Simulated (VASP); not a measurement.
Write the native input for VASP 6.6.1 that does the following.

- Task: single point
- Functional: LDA
- Potentials or basis: VASP PAW LDA potentials, release 64 (As)
- Cutoff: 520 eV
- k mesh: 14 × 14 × 14
- Occupations: gaussian, width 0.05 eV
- Spin: no spin polarisation
- Dipole correction: no
- Further INCAR settings: ALGO = Normal; EDIFF = 1e-07; NBANDS = 12

The structure of As lies in POSCAR:

```
As
1.0
    1.8797145173      1.0852536826      3.3276900339
   -1.8797145173      1.0852536826      3.3276900339
    0.0000000000     -2.1705073651      3.3276900339
As
2
Direct
    0.2306166979      0.2306166979      0.2306166979
    0.7693833021      0.7693833021      0.7693833021
```

The input as run:

INCAR

```
SYSTEM = As
ALGO = Normal
EDIFF = 1E-7
ENCUT = 520
ISIF = 2
ISMEAR = 0
LASPH = .True.
LCHARG = .False.
LREAL = .False.
LWAVE = .False.
NBANDS = 12
NELM = 80
PREC = Accurate
SIGMA = 0.05
```

KPOINTS

```
k-points
0
Gamma
  14 14 14
  0 0 0
```

Potentials or basis: VASP PAW LDA potentials, release 64 (As).

The run is started by

```bash
$ cat potpaw_LDA.64/As/POTCAR > POTCAR
$ mpirun -np 1 vasp_std > vasp.out
```

Results of the run:

```json
{
 "Pressure": "0.4 GPa",
 "Largest force": "0.059 eV/Å",
 "Band gap on the k mesh": "zero (bands 5 and 6 overlap by 0.44 eV)"
}
```

Run time: 48 s on 1 thread of AMD EPYC 9R45 96-Core Processor (Zen 5), with other jobs on the host, peak memory 0.21 GiB.
